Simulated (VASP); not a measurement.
# LiF (Fm-3m) in VASP: further runs

LiF is run at these levels: PBE+D3(BJ); tasks: single point.

Everything below comes from runs of VASP 6.6.1. Logs are shortened: lines on timing, memory, paths and dates and some standing lists are left out, and cuts for length are marked.

### Step 1. The cell of the first run

Symmetry: Fm-3m, No. 225, cubic system. The conventional cell has a = 3.877 Å, b = 3.877 Å, c = 3.877 Å, α = 90.00°, β = 90.00°, γ = 90.00°. Within 2.6 Å of Li (site symmetry m-3m) lie 6 F at 1.94 Å. F (site symmetry m-3m) has 6 Li at 1.94 Å within 2.6 Å.

### Step 2. Single point, PBE+D3(BJ) (7.28 Å³/atom)

Contents of INCAR:

```
SYSTEM = LiF
PREC = Accurate ; ENCUT = 750
EDIFF = 1E-6 ; ISMEAR = 0
SIGMA = 0.02 ; LREAL = .False.
LASPH = .True. ; NELM = 120
ALGO = Normal ; ISIF = 2
LWAVE = .False. ; LCHARG = .False.
GGA = PE ; IVDW = 12
NBANDS = 12 ; GGA_COMPAT = .False.
```

Contents of KPOINTS:

```
regular mesh
0
Gamma
  10 10 10
  0 0 0
```

Contents of POSCAR:

```
LiF
1.0
    0.0000000000      1.9383003784      1.9383003784
    1.9383003784      0.0000000000      1.9383003784
    1.9383003784      1.9383003784      0.0000000000
Li F
1 1
Direct
    0.0000000000      0.0000000000      0.0000000000
    0.5000000000      0.5000000000      0.5000000000
```

Potentials or basis: VASP PAW PBE potentials, release 64 (Li_sv, F).

Launch:

```
$ cat potpaw_PBE.64/Li_sv/POTCAR potpaw_PBE.64/F/POTCAR > POTCAR
$ mpirun -np 1 vasp_std > vasp.out
```

OUTCAR:

```text
SYSTEM = LiF
   PREC = Accurate
   ENCUT = 750
   EDIFF = 1E-6
   ISMEAR = 0
   LREAL = .False.
   LASPH = .True.
   NELM = 120
   ISIF = 2
   GGA = PE
   IVDW = 12
 IVDW          = 12

 ion  position               nearest neighbor table
   1  0.000  0.000  0.000-   2 1.94   2 1.94   2 1.94   2 1.94   2 1.94   2 1.94
   2  0.500  0.500  0.500-   1 1.94   1 1.94   1 1.94   1 1.94   1 1.94   1 1.94

  LATTYP: Found a face centered cubic cell.
 ALAT       =     3.8766007568

  Lattice vectors:

 A1 = (   0.0000000000,   1.9383003784,   1.9383003784)
 A2 = (   1.9383003784,   0.0000000000,   1.9383003784)
 A3 = (   1.9383003784,   1.9383003784,   0.0000000000)

Analysis of symmetry for initial positions (statically):
=====================================================================
 Subroutine PRICEL returns:
 Original cell was already a primitive cell.

 Routine SETGRP: Setting up the symmetry group for a
 face centered cubic supercell.

 Subroutine GETGRP returns: Found 48 space group operations
 (whereof 48 operations were pure point group operations)
 out of a pool of 48 trial point group operations.

The static configuration has the point symmetry O_h .

Analysis of symmetry for dynamics (positions and initial velocities):
=====================================================================
 Subroutine PRICEL returns:
 Original cell was already a primitive cell.

 Routine SETGRP: Setting up the symmetry group for a
 face centered cubic supercell.

 Subroutine GETGRP returns: Found 48 space group operations
 (whereof 48 operations were pure point group operations)
 out of a pool of 48 trial point group operations.

The dynamic configuration has the point symmetry O_h .

 Subroutine INISYM returns: Found 48 space group operations
 (whereof 48 operations are pure point group operations),
 and found     1 'primitive' translations

----------------------------------------------------------------------------------------

                                     Primitive cell

  volume of cell :      14.5644

  direct lattice vectors                    reciprocal lattice vectors
     0.000000000  1.938300378  1.938300378    -0.257957954  0.257957954  0.257957954
     1.938300378  0.000000000  1.938300378     0.257957954 -0.257957954  0.257957954
     1.938300378  1.938300378  0.000000000     0.257957954  0.257957954 -0.257957954

  length of vectors
     2.741170683  2.741170683  2.741170683     0.446796283  0.446796283  0.446796283

  position of ions in fractional coordinates (direct lattice)
     0.000000000  0.000000000  0.000000000
     0.500000000  0.500000000  0.500000000

  ion indices of the primitive-cell ions
   primitive index   ion index
                 1           1
                 2           2

----------------------------------------------------------------------------------------

 KPOINTS: regular mesh

Automatic generation of k-mesh.
 Grid dimensions read from file:
 generate k-points for:   10   10   10

 Generating k-lattice:

  Cartesian coordinates                     Fractional coordinates (reciprocal lattice)
    -0.025795795  0.025795795  0.025795795     0.100000000  0.000000000  0.000000000
     0.025795795 -0.025795795  0.025795795     0.000000000  0.100000000  0.000000000
     0.025795795  0.025795795 -0.025795795     0.000000000  0.000000000  0.100000000

  Length of vectors
     0.044679628  0.044679628  0.044679628

  Shift w.r.t. Gamma in fractional coordinates (k-lattice)
     0.000000000  0.000000000  0.000000000

 Subroutine IBZKPT returns following result:
 ===========================================

 Found     47 irreducible k-points:

 Following reciprocal coordinates:
            Coordinates               Weight
  0.000000  0.000000  0.000000      1.000000
  0.100000  0.000000  0.000000      8.000000
  0.200000  0.000000  0.000000      8.000000
  0.300000  0.000000  0.000000      8.000000
  0.400000  0.000000  0.000000      8.000000
  0.500000  0.000000  0.000000      4.000000
[... 16 lines left out ...]
  0.300000  0.300000  0.000000      6.000000
  0.400000  0.300000  0.000000     24.000000
 [... further k-points ...]
   k-points           NKPTS =     47   k-points in BZ     NKDIM =     47   number of bands    NBANDS=     12
   number of dos      NEDOS =    301   number of ions     NIONS =      2
   total plane-waves  NPLWV =  13824
   dimension x,y,z NGX =    24 NGY =   24 NGZ =   24
   dimension x,y,z NGXF=    48 NGYF=   48 NGZF=   48
   ions per type =               1   1
   NGX,Y,Z   is equivalent  to a cutoff of  14.56, 14.56, 14.56 a.u.
   NGXF,Y,Z  is equivalent  to a cutoff of  29.11, 29.11, 29.11 a.u.
 SYSTEM =  LiF
   PREC   = accura    normal or accurate (medium, high low for compatibility)
   ISTART =      0    job   : 0-new  1-cont  2-samecut
   ICHARG =      2    charge: 1-file 2-atom 10-const
   ISPIN  =      1    spin polarized calculation?
   LNONCOLLINEAR =      F non collinear calculations
   LSORBIT =      F    spin-orbit coupling
   LASPH  =      T    aspherical Exc in radial PAW
   ENCUT  =  750.0 eV  55.12 Ry    7.42 a.u.   6.12  6.12  6.12*2*pi/ulx,y,z
   NELM   =    120;   NELMIN=  2; NELMDL= -5     # of ELM steps
   EDIFF  = 0.1E-05   stopping-criterion for ELM
   LREAL  =      F    real-space projection
   EDIFFG = 0.1E-04   stopping-criterion for IOM
   NSW    =      0    number of steps for IOM
   IBRION =     -1    ionic relax: 0-MD 1-quasi-New 2-CG
   NFREE  =      0    steps in history (QN), initial steepest desc. (CG)
   ISIF   =      2    stress and relaxation
   ISYM   =      2    0-nonsym 1-usesym 2-fastsym
   POTIM  = 0.5000    time-step for ionic-motion
   TEBEG  =    0.0;   TEEND  =   0.0 temperature during run
   PSTRESS=    0.0 pullay stress
   NELECT =      10.0000    total number of electrons
   NUPDOWN=      -1.0000    fix difference up-down
   EMIN   =  10.00;   EMAX   =-10.00  energy-range for DOS
   EFERMI =   0.00;   METHOD = LEGACY
   ISMEAR =     0;   SIGMA  =   0.02  broadening in eV -4-tet -1-fermi 0-gaus
   EFERMI_NEDOS =   21; number of points for ismear=-14 and -15
   IALGO  =     38    algorithm
   IMIX   =      4    mixing-type and parameters
     AMIX     =   0.40;   BMIX     =  1.00
     AMIX_MAG =   1.60;   BMIX_MAG =  1.00
  volume/ion in A,a.u.               =       7.28        49.14
  Fermi-wavevector in a.u.,A,eV,Ry     =   1.444255  2.729245 28.380002  2.085871
  Thomas-Fermi vector in A             =   2.562570
   LORBIT       =      0    0 simple, 1 ext, 2 COOP (PROOUT), +10 PAW based schemes
   GGA     = PE    functional components
   LHFCALC =     F    Hartree Fock is set to
   AEXX    =    0.0000 exact exchange contribution
   IVDW    =    12    specifies the selected vdW correction
   LEPSILON=     F    determine dielectric tensor
   LRPA    =     F    only Hartree local field effects (RPA)
 non-spin polarized calculation
 Gauss-broadening in eV      SIGMA  =   0.02
  energy-cutoff  :      750.00
  volume of cell :       14.56
 maximum number of plane-waves:       700
   NGX = 13   NGY = 13   NGZ = 13

 number of electron      10.0000005 magnetization

 Free energy of the ion-electron system (eV)
  ---------------------------------------------------
  ext. energy  EPLUGINS =         0.00000000
  ---------------------------------------------------
  free energy    TOTEN  =        -9.56577977 eV

  energy without entropy =       -9.56577977  energy(sigma->0) =       -9.56577977

 E-fermi :  -0.0166     XC(G=0): -10.5568

 val. band max:       -0.2778243306   @ k =   0.0000   0.0000   0.0000
 cond. band min:       9.8999877147   @ k =   0.0000   0.0000   0.0000
 fundamental gap:     10.1778120454
 Fermi energy:        -0.0165882073

 k-point     1 :       0.0000    0.0000    0.0000
  band No.  band energies     occupation
      1     -40.9670      2.00000
      2     -20.5880      2.00000
      3      -0.2778      2.00000
      4      -0.2778      2.00000
      5      -0.2778      2.00000
      6       9.9000      0.00000
      7      25.2042      0.00000
      8      25.2042      0.00000
      9      25.2042      0.00000
     10      25.2508      0.00000
     11      25.2508      0.00000
     12      25.2508      0.00000

 k-point     2 :       0.1000    0.0000    0.0000
  band No.  band energies     occupation
      1     -40.9579      2.00000
      2     -20.5425      2.00000
      3      -0.6025      2.00000
      4      -0.3056      2.00000
      5      -0.3056      2.00000
      6      10.1844      0.00000
      7      22.1230      0.00000
      8      23.7470      0.00000
      9      23.7470      0.00000
     10      26.4258      0.00000
     11      26.4258      0.00000
     12      26.6494      0.00000

 k-point     3 :       0.2000    0.0000    0.0000
  band No.  band energies     occupation
      1     -40.9341      2.00000
      2     -20.4185      2.00000
      3      -1.3856      2.00000
      4      -0.3756      2.00000
      5      -0.3756      2.00000
      6      10.7879      0.00000
      7      19.5660      0.00000
      8      22.1133      0.00000
      9      22.1133      0.00000
     10      27.7416      0.00000
     11      27.8511      0.00000
     12      27.8511      0.00000
[... 286 lines left out ...]
 k-point    23 :       0.3000    0.3000    0.0000
  band No.  band energies     occupation
      1     -40.8873      2.00000
      2     -20.0734      2.00000
      3      -2.4714      2.00000
      4      -1.0643      2.00000
      5      -1.0643      2.00000
      6      13.1220      0.00000
      7      18.3104      0.00000
      8      19.9819      0.00000
      9      21.4533      0.00000
     10      21.4533      0.00000
     11      36.2738      0.00000
     12      37.0233      0.00000

 k-point    24 :       0.4000    0.3000    0.0000
  band No.  band energies     occupation
      1     -40.8697      2.00000
      2     -19.9324      2.00000
      3      -2.9721      2.00000
      4      -1.3115      2.00000
      5      -1.1801      2.00000
      6      13.9246      0.00000
      7      17.2280      0.00000
      8      19.5184      0.00000
      9      21.1979      0.00000
     10      22.2820      0.00000
     11      36.3727      0.00000
     12      36.7390      0.00000

 [... further k-points ...]

------------------------ aborting loop because EDIFF is reached ----------------------------------------

 Edisp (eV)   -0.40174

 E8    (eV) :    -0.1476

  FORCE on cell =-STRESS in cart. coord.  units (eV):
  Direction    XX          YY          ZZ          XY          YZ          ZX
  --------------------------------------------------------------------------------------
  -------------------------------------------------------------------------------------
  Total       0.70807     0.70807     0.70807     0.00000     0.00000     0.00000
  in kB      77.89237    77.89237    77.89237     0.00000     0.00000     0.00000
  external pressure =       77.89 kB  Pullay stress =        0.00 kB

 VOLUME and BASIS-vectors are now :
 -----------------------------------------------------------------------------
  energy-cutoff  :      750.00
  volume of cell :       14.56
      direct lattice vectors                 reciprocal lattice vectors
     0.000000000  1.938300378  1.938300378    -0.257957954  0.257957954  0.257957954
     1.938300378  0.000000000  1.938300378     0.257957954 -0.257957954  0.257957954
     1.938300378  1.938300378  0.000000000     0.257957954  0.257957954 -0.257957954

 POSITION                                       TOTAL-FORCE (eV/Angst)
 -----------------------------------------------------------------------------------
      0.00000      0.00000      0.00000        -0.000000     -0.000000      0.000000
      1.93830      1.93830      1.93830         0.000000      0.000000     -0.000000
 -----------------------------------------------------------------------------------
    total drift:                               -0.000000     -0.000000      0.000000

  FREE ENERGIE OF THE ION-ELECTRON SYSTEM (eV)
  ---------------------------------------------------
  free  energy   TOTEN  =        -9.9675225384 eV

  energy  without entropy=       -9.9675225384  energy(sigma->0) =       -9.96752254
```

Wall time 7.1 s (1 thread of Intel Xeon (Emerald Rapids), shared host); peak memory 0.15 GiB.

What came out:

```
Free energy                : -9.9675 eV
Pressure                   : 7.8 GPa
Band gap on the k mesh     : 10.18 eV
Dispersion energy per atom : -0.201 eV
```

Levels at points of the mesh, in eV from the valence-band top:
| k point | band 2 | band 3 | band 4 | band 5 | band 6 | band 7 | band 8 | band 9 |
| --- | --- | --- | --- | --- | --- | --- | --- | --- |
| (0.00, 0.00, 0.00) | -20.31 | 0.00 | 0.00 | 0.00 | 10.18 | 25.48 | 25.48 | 25.48 |
| (0.50, 0.00, 0.00) | -19.79 | -2.89 | -0.27 | -0.27 | 11.40 | 18.15 | 19.83 | 19.83 |
| (0.50, 0.50, 0.00) | -19.43 | -3.53 | -1.18 | -1.18 | 15.94 | 17.01 | 18.88 | 21.65 |

Caveat: the cell stands under pressure. A k mesh can miss the band edges.

(Continued in part 2 of 2.)
